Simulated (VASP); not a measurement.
# CaPbF6 (Fm-3m) in VASP: notebook

The runs below take CaPbF6 through single point, relaxation of cell and atoms, with LDA.

Everything below comes from runs of VASP 6.6.1. Logs are shortened: lines on timing, memory, paths and dates and some standing lists are left out, and cuts for length are marked.

**1. The cell of the first run**

The structure is cubic, space group Fm-3m (No. 225). Conventional cell: a = 8.491 Å, b = 8.491 Å, c = 8.491 Å, α = 90.00°, β = 90.00°, γ = 90.00°. Ca (site symmetry m-3m) has 6 F at 2.19 Å within 2.9 Å. Within 2.7 Å of Pb (site symmetry m-3m) lie 6 F at 2.05 Å. Within 2.7 Å of F (site symmetry 4mm) lie 1 Pb at 2.05 Å and 1 Ca at 2.19 Å.

**2. Single point, LDA**

File INCAR:

```
SYSTEM = CaPbF6
ALGO = Normal ; EDIFF = 1E-6
ENCUT = 520 ; GGA = CA
ISIF = 2 ; ISMEAR = -1
LASPH = .TRUE. ; LCHARG = .TRUE.
LELF = .TRUE. ; LREAL = .FALSE.
LVHAR = .TRUE. ; LWAVE = .FALSE.
NBANDS = 43 ; NELM = 80
PREC = Accurate ; SIGMA = 0.05
```

File KPOINTS:

```
k-points
0
G
  5 5 5
  0 0 0
```

File POSCAR:

```
CaPbF6
1.0
    0.0000000000      4.2453408632      4.2453408632
    4.2453408632      0.0000000000      4.2453408632
    4.2453408632      4.2453408632      0.0000000000
Ca Pb F
1 1 6
Direct
    0.5000000000      0.5000000000      0.5000000000
    0.0000000000      0.0000000000      0.0000000000
    0.7582042596      0.2417957404      0.2417957404
    0.2417957404      0.7582042596      0.2417957404
    0.2417957404      0.7582042596      0.7582042596
    0.7582042596      0.2417957404      0.7582042596
    0.2417957404      0.2417957404      0.7582042596
    0.7582042596      0.7582042596      0.2417957404
```

Potentials or basis: VASP PAW LDA potentials, release 64 (Ca_sv, Pb_d, F).

Launch:

```console
$ cat potpaw_LDA.64/Ca_sv/POTCAR potpaw_LDA.64/Pb_d/POTCAR potpaw_LDA.64/F/POTCAR > POTCAR
$ mpirun -np 1 vasp_std > vasp.out
```

OUTCAR:

```text
SYSTEM = CaPbF6
   EDIFF = 1E-6
   ENCUT = 520
   GGA = CA
   ISIF = 2
   ISMEAR = -1
   LASPH = .TRUE.
   LREAL = .FALSE.
   NELM = 80
   PREC = Accurate

 ion  position               nearest neighbor table
   1  0.500  0.500  0.500-   3 2.19   4 2.19   5 2.19   6 2.19   7 2.19   8 2.19
   2  0.000  0.000  0.000-   3 2.05   4 2.05   5 2.05   6 2.05   7 2.05   8 2.05
   3  0.758  0.242  0.242-   2 2.05   1 2.19
   4  0.242  0.758  0.242-   2 2.05   1 2.19
   5  0.242  0.758  0.758-   2 2.05   1 2.19
   6  0.758  0.242  0.758-   2 2.05   1 2.19
   7  0.242  0.242  0.758-   2 2.05   1 2.19
   8  0.758  0.758  0.242-   2 2.05   1 2.19

  LATTYP: Found a face centered cubic cell.
 ALAT       =     8.4906817264

  Lattice vectors:

 A1 = (   0.0000000000,   4.2453408632,   4.2453408632)
 A2 = (   4.2453408632,   0.0000000000,   4.2453408632)
 A3 = (   4.2453408632,   4.2453408632,   0.0000000000)

Analysis of symmetry for initial positions (statically):
=====================================================================
 Subroutine PRICEL returns:
 Original cell was already a primitive cell.

 Routine SETGRP: Setting up the symmetry group for a
 face centered cubic supercell.

 Subroutine GETGRP returns: Found 48 space group operations
 (whereof 48 operations were pure point group operations)
 out of a pool of 48 trial point group operations.

The static configuration has the point symmetry O_h .

Analysis of symmetry for dynamics (positions and initial velocities):
=====================================================================
 Subroutine PRICEL returns:
 Original cell was already a primitive cell.

 Routine SETGRP: Setting up the symmetry group for a
 face centered cubic supercell.

 Subroutine GETGRP returns: Found 48 space group operations
 (whereof 48 operations were pure point group operations)
 out of a pool of 48 trial point group operations.

The dynamic configuration has the point symmetry O_h .

 Subroutine INISYM returns: Found 48 space group operations
 (whereof 48 operations are pure point group operations),
 and found     1 'primitive' translations

----------------------------------------------------------------------------------------

                                     Primitive cell

  volume of cell :     153.0269

[... 88 lines left out ...]
   NSW    =      0    number of steps for IOM
   IBRION =     -1    ionic relax: 0-MD 1-quasi-New 2-CG
   NFREE  =      0    steps in history (QN), initial steepest desc. (CG)
   ISIF   =      2    stress and relaxation
   ISYM   =      2    0-nonsym 1-usesym 2-fastsym
   POTIM  = 0.5000    time-step for ionic-motion
   TEBEG  =    0.0;   TEEND  =   0.0 temperature during run
   PSTRESS=    0.0 pullay stress
   NELECT =      66.0000    total number of electrons
   NUPDOWN=      -1.0000    fix difference up-down
   EMIN   =  10.00;   EMAX   =-10.00  energy-range for DOS
   EFERMI =   0.00;   METHOD = LEGACY
   ISMEAR =    -1;   SIGMA  =   0.05  broadening in eV -4-tet -1-fermi 0-gaus
   EFERMI_NEDOS =   21; number of points for ismear=-14 and -15
   IALGO  =     38    algorithm
   IMIX   =      4    mixing-type and parameters
     AMIX     =   0.40;   BMIX     =  1.00
     AMIX_MAG =   1.60;   BMIX_MAG =  1.00
  volume/ion in A,a.u.               =      19.13       129.08
  Fermi-wavevector in a.u.,A,eV,Ry     =   1.236897  2.337397 20.815750  1.529914
  Thomas-Fermi vector in A             =   2.371487
   LORBIT       =      0    0 simple, 1 ext, 2 COOP (PROOUT), +10 PAW based schemes
   GGA     = CA    functional components
   LHFCALC =     F    Hartree Fock is set to
   AEXX    =    0.0000 exact exchange contribution
   IVDW    =     0    specifies the selected vdW correction
   LEPSILON=     F    determine dielectric tensor
   LRPA    =     F    only Hartree local field effects (RPA)
 non-spin polarized calculation
  energy-cutoff  :      520.00
  volume of cell :      153.03
 maximum number of plane-waves:      4149
 NGX is ok and might be reduce to    48

 number of electron      66.0000009 magnetization

 Free energy of the ion-electron system (eV)
  ---------------------------------------------------
  ext. energy  EPLUGINS =         0.00000000
  ---------------------------------------------------
  free energy    TOTEN  =       -41.71121046 eV

  energy without entropy =      -41.71121046  energy(sigma->0) =      -41.71121046

 E-fermi :  -2.6373     XC(G=0):  -8.3020

 val. band max:       -3.8205622877   @ k =   0.0000   0.0000   0.0000
 cond. band min:       0.0563156898   @ k =   0.0000   0.0000   0.0000
 fundamental gap:      3.8768779775
 Fermi energy:        -2.6372916907

 k-point     1 :       0.0000    0.0000    0.0000
  band No.  band energies     occupation
      1     -38.5556      2.00000
      2     -23.6496      2.00000
      3     -23.4610      2.00000
      4     -23.4610      2.00000
      5     -23.3803      2.00000
      6     -23.3803      2.00000
[... 449 lines left out ...]
     42       8.2868      0.00000
     43       8.6267      0.00000

------------------------ aborting loop because EDIFF is reached ----------------------------------------

  FORCE on cell =-STRESS in cart. coord.  units (eV):
  Direction    XX          YY          ZZ          XY          YZ          ZX
  --------------------------------------------------------------------------------------
  -------------------------------------------------------------------------------------
  Total        0.3595971      0.3595971      0.3595971     -0.0000000      0.0000000      0.0000000
  in kB        3.7649491      3.7649491      3.7649491     -0.0000000      0.0000000      0.0000000
  external PRESSURE =       3.7649491 kB  Pullay stress =       0.0000000 kB

 VOLUME and BASIS-vectors are now :
 -----------------------------------------------------------------------------
  energy-cutoff  :      520.00
  volume of cell :      153.03
      direct lattice vectors                 reciprocal lattice vectors
     0.000000000  4.245340863  4.245340863    -0.117776173  0.117776173  0.117776173
     4.245340863  0.000000000  4.245340863     0.117776173 -0.117776173  0.117776173
     4.245340863  4.245340863  0.000000000     0.117776173  0.117776173 -0.117776173

 POSITION                                       TOTAL-FORCE (eV/Angst)
 -----------------------------------------------------------------------------------
      4.24534      4.24534      4.24534        -0.000000      0.000000      0.000000
      0.00000      0.00000      0.00000         0.000000      0.000000      0.000000
      2.05301      4.24534      4.24534         0.038916      0.000000      0.000000
      4.24534      2.05301      4.24534        -0.000000      0.038916      0.000000
      6.43767      4.24534      4.24534        -0.038916      0.000000      0.000000
      4.24534      6.43767      4.24534        -0.000000     -0.038916      0.000000
      4.24534      4.24534      2.05301        -0.000000      0.000000      0.038916
      4.24534      4.24534      6.43767        -0.000000      0.000000     -0.038916
 -----------------------------------------------------------------------------------
    total drift:                                0.000000      0.000000      0.000000

  FREE ENERGIE OF THE ION-ELECTRON SYSTEM (eV)
  ---------------------------------------------------
  free  energy   TOTEN  =       -41.7112104633 eV

  energy  without entropy=      -41.7112104632  energy(sigma->0) =      -41.71121046
```

OSZICAR:

```text
N       E                     dE             d eps       ncg     rms          rms(c)
DAV:   1     0.803104512567E+03    0.80310E+03   -0.33810E+04   860   0.156E+03
DAV:   2     0.513149085658E+02   -0.75179E+03   -0.70442E+03   999   0.446E+02
DAV:   3    -0.409670261015E+02   -0.92282E+02   -0.91027E+02   963   0.177E+02
DAV:   4    -0.463817614868E+02   -0.54147E+01   -0.53959E+01  1360   0.407E+01
DAV:   5    -0.465807054563E+02   -0.19894E+00   -0.19873E+00  1317   0.598E+00    0.128E+01
DAV:   6    -0.419307550512E+02    0.46500E+01   -0.17974E+01  1343   0.368E+01    0.477E+00
DAV:   7    -0.417831224709E+02    0.14763E+00   -0.93532E-01  1240   0.651E+00    0.271E+00
DAV:   8    -0.417082862663E+02    0.74836E-01   -0.20841E-01  1287   0.427E+00    0.436E-01
DAV:   9    -0.417091583017E+02   -0.87204E-03   -0.40970E-02  1111   0.126E+00    0.169E-01
DAV:  10    -0.417106087469E+02   -0.14504E-02   -0.27739E-03  1357   0.458E-01    0.960E-02
DAV:  11    -0.417110953168E+02   -0.48657E-03   -0.12422E-03  1075   0.253E-01    0.447E-02
DAV:  12    -0.417112034412E+02   -0.10812E-03   -0.23926E-04  1257   0.115E-01    0.103E-02
DAV:  13    -0.417112097898E+02   -0.63486E-05   -0.13938E-05  1201   0.408E-02    0.357E-03
DAV:  14    -0.417112104633E+02   -0.67349E-06   -0.14508E-06   657   0.102E-02
   1 F= -.41711210E+02 E0= -.41711210E+02  d E =-.455764E-10
```

Wall time 2.8 min (1 thread of Oxide Virtual Turin-like, shared host); peak memory 0.25 GiB.

What came out:

```yaml
Free_energy: -41.7112 eV
Pressure: 0.4 GPa
Largest_force: 0.039 eV/Å
Band_gap_on_the_k_mesh: 3.88 eV
```

Forces on the atoms (eV/Å):
```
Ca   0.000  0.000  0.000
Pb   0.000  0.000  0.000
F    0.039  0.000  0.000
F    0.000  0.039  0.000
F   -0.039  0.000  0.000
F    0.000 -0.039  0.000
F    0.000  0.000  0.039
F    0.000  0.000 -0.039
```

Caveat: spin-orbit coupling is left out, which moves the levels of the heavy elements; an odd mesh through Γ misses points on the zone boundary, where band edges can lie. LDA gaps usually lie below the measured ones, often by a third to a half.

**3. Relaxation of cell and atoms, LDA**

This run uses another cell than the first one, of 19.03 Å³/atom.

File INCAR:

```
PREC = Accurate
ENCUT = 600
EDIFF = 1E-7
ISMEAR = -1
SIGMA = 0.05
LREAL = False
LASPH = True
NELM = 60
ALGO = Normal
ISIF = 3
LWAVE = False
LCHARG = False
GGA = CA
IBRION = 2
NSW = 80
EDIFFG = -0.02
```

File KPOINTS:

```
Automatic mesh
0
Gamma
  5 5 5
```

File POSCAR:

```
CaPbF6
1.0
    0.0000000000      4.2380000000      4.2380000000
    4.2380000000      0.0000000000      4.2380000000
    4.2380000000      4.2380000000      0.0000000000
Ca Pb F
1 1 6
Direct
    0.5000000000      0.5000000000      0.5000000000
    0.0000000000      0.0000000000      0.0000000000
    0.7500000000      0.2500000000      0.2500000000
    0.2500000000      0.7500000000      0.2500000000
    0.2500000000      0.7500000000      0.7500000000
    0.7500000000      0.2500000000      0.7500000000
    0.2500000000      0.2500000000      0.7500000000
    0.7500000000      0.7500000000      0.2500000000
```

Potentials or basis: VASP PAW LDA potentials, release 64 (Ca_sv, Pb_d, F).

Launch:

```console
$ cat potpaw_LDA.64/Ca_sv/POTCAR potpaw_LDA.64/Pb_d/POTCAR potpaw_LDA.64/F/POTCAR > POTCAR
$ mpirun -np 1 vasp_std > vasp.out
```

It took 11 min on 1 thread of Oxide Virtual Turin-like, shared host; peak memory 0.27 GiB.

The run converged. Its results:

```yaml
Free_energy: -41.7222 eV
Relaxed_volume: 19.19 Å³/atom
Relaxed_cell: a = 6.010 Å, b = 6.010 Å, c = 6.010 Å, α = 60.00°, β = 60.00°, γ = 60.00°
Space_group_after_relaxing_to_0.1_Å: Fm-3m (No. 225)
Energy_gained_by_relaxing: 39.9 meV/atom
Ionic_steps: 6
Pressure_after_relaxing: 0.1 GPa
Band_gap_on_the_k_mesh: 3.85 eV
```

Step by step:
```tsv
step	energy change (eV)	largest force (eV/Å)	pressure (GPa)	volume (Å³)
1	0.0000	1.5471	-1.40	152.23
2	-0.2673	0.4054	3.04	148.59
3	-0.2946	0.0949	1.73	149.40
4	-0.3191	0.0508	-0.02	153.38
5	-0.3192	0.0489	-0.10	153.59
6	-0.3194	0.0200	0.05	153.52
```

Final structure:
```
Ca Pb F
1.0
     0.00000    4.24992    4.24992
     4.24992    0.00000    4.24992
     4.24992    4.24992    0.00000
Ca Pb F
1 1 6
Direct
  0.50000 0.50000 0.50000
  0.00000 0.00000 0.00000
  0.75824 0.24176 0.24176
  0.24176 0.75824 0.24176
  0.24176 0.75824 0.75824
  0.75824 0.24176 0.75824
  0.24176 0.24176 0.75824
  0.75824 0.75824 0.24176
```

Levels at points of the mesh, in eV from the valence-band top:
| k point | band 29 | band 30 | band 31 | band 32 | band 33 | band 34 | band 35 | band 36 | band 37 | band 38 |
| --- | --- | --- | --- | --- | --- | --- | --- | --- | --- | --- |
| (0.00, 0.00, 0.00) | -0.49 | -0.49 | 0.00 | 0.00 | 0.00 | 3.85 | 8.80 | 10.00 | 10.00 | 10.00 |

Caveat: spin-orbit coupling is left out, which moves the levels of the heavy elements; an odd mesh through Γ misses points on the zone boundary, where band edges can lie.
